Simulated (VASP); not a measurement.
# Mo (Im-3m) in VASP: single point with LDA

Aim: the single point of Mo with LDA.

Program: VASP 6.6.1. These are calculated values, not measurements. Logs are shortened: lines on timing, memory, paths and dates and some standing lists are left out, and cuts for length are marked.

### Step 1. The cell of the first run

Symmetry: Im-3m, No. 229, cubic system. Conventional cell: a = 3.111 Å, b = 3.111 Å, c = 3.111 Å, α = 90.00°, β = 90.00°, γ = 90.00°. Within 3.6 Å of Mo (site symmetry m-3m) lie 14 Mo at 2.69 to 3.11 Å.

### Step 2. Single point, LDA

The input, INCAR:

```
  PREC = Accurate
  ENCUT = 500
  EDIFF = 1E-6
  ISMEAR = 0
  SIGMA = 0.1
  LREAL = F
  LASPH = T
  NELM = 120
  ALGO = Normal
  ISIF = 2
  LWAVE = F
  LCHARG = F
  GGA = CA
  NBANDS = 13
  GGA_COMPAT = F
```

The input, KPOINTS:

```
Automatic mesh
0
Gamma
  18 18 18
```

The input, POSCAR:

```
Mo
1.0
   -1.5556623095      1.5556623095      1.5556623095
    1.5556623095     -1.5556623095      1.5556623095
    1.5556623095      1.5556623095     -1.5556623095
Mo
1
Direct
    0.0000000000      0.0000000000      0.0000000000
```

Potentials or basis: VASP PAW LDA potentials, release 64 (Mo_sv).

Started as:

```
$ cat potpaw_LDA.64/Mo_sv/POTCAR > POTCAR
$ mpirun -np 1 vasp_std > vasp.out
```

OUTCAR:

```text
PREC = Accurate
   ENCUT = 500
   EDIFF = 1E-6
   ISMEAR = 0
   LREAL = F
   LASPH = T
   NELM = 120
   ISIF = 2
   GGA = CA

 ion  position               nearest neighbor table
   1  0.000  0.000  0.000-

  LATTYP: Found a body centered cubic cell.
 ALAT       =     3.1113246190

  Lattice vectors:

 A1 = (  -1.5556623095,   1.5556623095,   1.5556623095)
 A2 = (   1.5556623095,  -1.5556623095,   1.5556623095)
 A3 = (   1.5556623095,   1.5556623095,  -1.5556623095)

Analysis of symmetry for initial positions (statically):
=====================================================================
 Subroutine PRICEL returns:
 Original cell was already a primitive cell.

 Routine SETGRP: Setting up the symmetry group for a
 body centered cubic supercell.

 Subroutine GETGRP returns: Found 48 space group operations
 (whereof 48 operations were pure point group operations)
 out of a pool of 48 trial point group operations.

The static configuration has the point symmetry O_h .

Analysis of symmetry for dynamics (positions and initial velocities):
=====================================================================
 Subroutine PRICEL returns:
 Original cell was already a primitive cell.

 Routine SETGRP: Setting up the symmetry group for a
 body centered cubic supercell.

 Subroutine GETGRP returns: Found 48 space group operations
 (whereof 48 operations were pure point group operations)
 out of a pool of 48 trial point group operations.

The dynamic configuration has the point symmetry O_h .

 Subroutine INISYM returns: Found 48 space group operations
 (whereof 48 operations are pure point group operations),
 and found     1 'primitive' translations

----------------------------------------------------------------------------------------

                                     Primitive cell

  volume of cell :      15.0593

  direct lattice vectors                    reciprocal lattice vectors
    -1.555662309  1.555662309  1.555662309     0.000000000  0.321406514  0.321406514
     1.555662309 -1.555662309  1.555662309     0.321406514  0.000000000  0.321406514
     1.555662309  1.555662309 -1.555662309     0.321406514  0.321406514  0.000000000

  length of vectors
     2.694486159  2.694486159  2.694486159     0.454537451  0.454537451  0.454537451

  position of ions in fractional coordinates (direct lattice)
[... 82 lines left out ...]
   NFREE  =      0    steps in history (QN), initial steepest desc. (CG)
   ISIF   =      2    stress and relaxation
   ISYM   =      2    0-nonsym 1-usesym 2-fastsym
   POTIM  = 0.5000    time-step for ionic-motion
   TEBEG  =    0.0;   TEEND  =   0.0 temperature during run
   PSTRESS=    0.0 pullay stress
   NELECT =      14.0000    total number of electrons
   NUPDOWN=      -1.0000    fix difference up-down
   EMIN   =  10.00;   EMAX   =-10.00  energy-range for DOS
   EFERMI =   0.00;   METHOD = LEGACY
   ISMEAR =     0;   SIGMA  =   0.10  broadening in eV -4-tet -1-fermi 0-gaus
   EFERMI_NEDOS =   21; number of points for ismear=-14 and -15
   IALGO  =     38    algorithm
   IMIX   =      4    mixing-type and parameters
     AMIX     =   0.40;   BMIX     =  1.00
     AMIX_MAG =   1.60;   BMIX_MAG =  1.00
  volume/ion in A,a.u.               =      15.06       101.63
  Fermi-wavevector in a.u.,A,eV,Ry     =   1.597775  3.019356 34.734092  2.552884
  Thomas-Fermi vector in A             =   2.695328
   LORBIT       =      0    0 simple, 1 ext, 2 COOP (PROOUT), +10 PAW based schemes
   GGA     = CA    functional components
   LHFCALC =     F    Hartree Fock is set to
   AEXX    =    0.0000 exact exchange contribution
   IVDW    =     0    specifies the selected vdW correction
   LEPSILON=     F    determine dielectric tensor
   LRPA    =     F    only Hartree local field effects (RPA)
 non-spin polarized calculation
 Gauss-broadening in eV      SIGMA  =   0.10
  energy-cutoff  :      500.00
  volume of cell :       15.06
 maximum number of plane-waves:       394
   NGX =  9   NGY =  9   NGZ =  9

 number of electron      13.9999996 magnetization

 Free energy of the ion-electron system (eV)
  ---------------------------------------------------
  ext. energy  EPLUGINS =         0.00000000
  ---------------------------------------------------
  free energy    TOTEN  =       -12.13020818 eV

  energy without entropy =      -12.12809244  energy(sigma->0) =      -12.12915031

 E-fermi :  13.1120     XC(G=0): -13.8133

 val. band max:       13.0983338254   @ k =  -0.3889   0.4444   0.2778
 cond. band min:      13.1581778425   @ k =  -0.3333   0.3889   0.2778
 fundamental gap:      0.0598440172
 Fermi energy:        13.1119723426

 k-point     1 :       0.0000    0.0000    0.0000
  band No.  band energies     occupation
      1     -47.8681      2.00000
      2     -21.2156      2.00000
      3     -21.2156      2.00000
      4     -21.2156      2.00000
      5       5.7347      2.00000
      6      11.6293      2.00000
      7      11.6293      2.00000
      8      11.6293      2.00000
      9      14.7721      0.00000
     10      14.7721      0.00000
     11      27.9567      0.00000
     12      27.9567      0.00000
     13      27.9567      0.00000
[... 354 lines left out ...]
  band No.  band energies     occupation
      1     -47.5529      2.00000
      2     -22.7148      2.00000
      3     -21.7674      2.00000
      4     -21.3002      2.00000
      5       7.9527      2.00000
      6       9.6558      2.00000
      7      13.1673      0.43372
      8      14.6999      0.00000
      9      15.9174      0.00000
     10      18.7930      0.00000
     11      25.2735      0.00000
     12      26.0662      0.00000
     13      30.5230      0.00000

 [... further k-points ...]

------------------------ aborting loop because EDIFF is reached ----------------------------------------

  FORCE on cell =-STRESS in cart. coord.  units (eV):
  Direction    XX          YY          ZZ          XY          YZ          ZX
  --------------------------------------------------------------------------------------
  -------------------------------------------------------------------------------------
  Total        0.1162118      0.1162118      0.1162118      0.0000000     -0.0000000      0.0000000
  in kB       12.3638782     12.3638782     12.3638782      0.0000000     -0.0000000      0.0000000
  external PRESSURE =      12.3638782 kB  Pullay stress =       0.0000000 kB

 VOLUME and BASIS-vectors are now :
 -----------------------------------------------------------------------------
  energy-cutoff  :      500.00
  volume of cell :       15.06
      direct lattice vectors                 reciprocal lattice vectors
    -1.555662309  1.555662309  1.555662309     0.000000000  0.321406514  0.321406514
     1.555662309 -1.555662309  1.555662309     0.321406514  0.000000000  0.321406514
     1.555662309  1.555662309 -1.555662309     0.321406514  0.321406514  0.000000000

 POSITION                                       TOTAL-FORCE (eV/Angst)
 -----------------------------------------------------------------------------------
      0.00000      0.00000      0.00000        -0.000000      0.000000     -0.000000
 -----------------------------------------------------------------------------------
    total drift:                                0.000000     -0.000000     -0.000000

  FREE ENERGIE OF THE ION-ELECTRON SYSTEM (eV)
  ---------------------------------------------------
  free  energy   TOTEN  =       -12.1302081811 eV

  energy  without entropy=      -12.1280924370  energy(sigma->0) =      -12.12915031
```

OSZICAR:

```text
N       E                     dE             d eps       ncg     rms          rms(c)
DAV:   1     0.952268533302E+02    0.95227E+02   -0.77946E+03  5083   0.109E+03
DAV:   2    -0.116359740005E+02   -0.10686E+03   -0.10269E+03  5590   0.318E+02
DAV:   3    -0.128377393158E+02   -0.12018E+01   -0.11980E+01  5715   0.349E+01
DAV:   4    -0.128407155679E+02   -0.29763E-02   -0.29762E-02  5620   0.204E+00
DAV:   5    -0.128407354265E+02   -0.19859E-04   -0.19858E-04  5745   0.151E-01    0.169E+01
DAV:   6    -0.122297357219E+02    0.61100E+00   -0.70774E-01  5245   0.108E+01    0.449E+00
DAV:   7    -0.121370775793E+02    0.92658E-01   -0.13474E-01  5545   0.435E+00    0.915E-01
DAV:   8    -0.121302241908E+02    0.68534E-02   -0.46978E-03  5260   0.867E-01    0.217E-01
DAV:   9    -0.121301971496E+02    0.27041E-04   -0.13561E-04  5937   0.141E-01    0.781E-02
DAV:  10    -0.121302081555E+02   -0.11006E-04   -0.80277E-06  5340   0.335E-02    0.324E-03
DAV:  11    -0.121302081811E+02   -0.25563E-07   -0.76047E-08  2825   0.349E-03
   1 F= -.12130208E+02 E0= -.12129150E+02  d E =-.211574E-02
```

Run time: 15 s. Hardware: 1 thread of Intel Xeon 8481C, shared host; peak memory 0.15 GiB.

What came out:

```
Free energy            : -12.1302 eV
Pressure               : 1.2 GPa
Band gap on the k mesh : zero (bands 7 and 8 overlap by 5.68 eV)
```

The gap in the log of VASP goes by the Fermi energy; the results here count the filled bands.